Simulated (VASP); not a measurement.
Write the native input for VASP 6.6.1 that does the following.

| Item | Value |
| --- | --- |
| Task | relaxation of cell and atoms |
| Functional | PBE |
| Potentials or basis | VASP PAW PBE potentials, release 64 (Zn) |
| Cutoff | 500 eV |
| k mesh | 9 × 9 × 5 |
| Occupations | fermi-dirac, width 0.05 eV |
| Spin | no spin polarisation |
| Dipole correction | no |
| Further INCAR settings | ALGO = Normal; EDIFF = 1e-07; IBRION = 2; EDIFFG = -0.03; NSW = 80; ISIF = 3 |

The structure of Zn lies in POSCAR:

```
Zn
1.0
    2.7900000000      0.0000000000      0.0000000000
   -1.3950000000      2.4162108766      0.0000000000
    0.0000000000      0.0000000000      4.5560700000
Zn
2
Direct
    0.3333333333      0.6666666667      0.2500000000
    0.6666666667      0.3333333333      0.7500000000
```

These files were run (other wordings do the same):

INCAR

```
SYSTEM = Zn
  PREC = Accurate
  ENCUT = 500
  EDIFF = 1E-7
  ISMEAR = -1
  SIGMA = 0.05
  LREAL = .FALSE.
  LASPH = .TRUE.
  NELM = 120
  ALGO = Normal
  ISIF = 3
  LWAVE = .FALSE.
  LCHARG = .FALSE.
  GGA = PE
  IBRION = 2
  NSW = 80
  EDIFFG = -0.03
  GGA_COMPAT = .FALSE.
  NELMIN = 4
```

KPOINTS

```
regular mesh
0
G
  9 9 5
  0 0 0
```

Potentials or basis: VASP PAW PBE potentials, release 64 (Zn).

Launch:

```console
$ cat potpaw_PBE.64/Zn/POTCAR > POTCAR
$ mpirun -np 1 vasp_std > vasp.out
```

Results of the run:

The relaxed volume is 14.94 Å³/atom, the relaxed cell is a = 2.781 Å, b = 2.781 Å, c = 4.460 Å, α = 90.00°, β = 90.00°, γ = 120.00° and the space group after relaxing (to 0.1 Å) is P6_3/mmc (No. 194). The energy gained by relaxing is 3.4 meV/atom. The ionic steps are 6. The pressure after relaxing is 0.2 GPa and the band gap on the k mesh is zero (bands 12 and 13 overlap by 2.95 eV).

Run time: 53 s on 1 thread of Intel Xeon 8481C, on a shared host, peak memory 0.15 GiB.
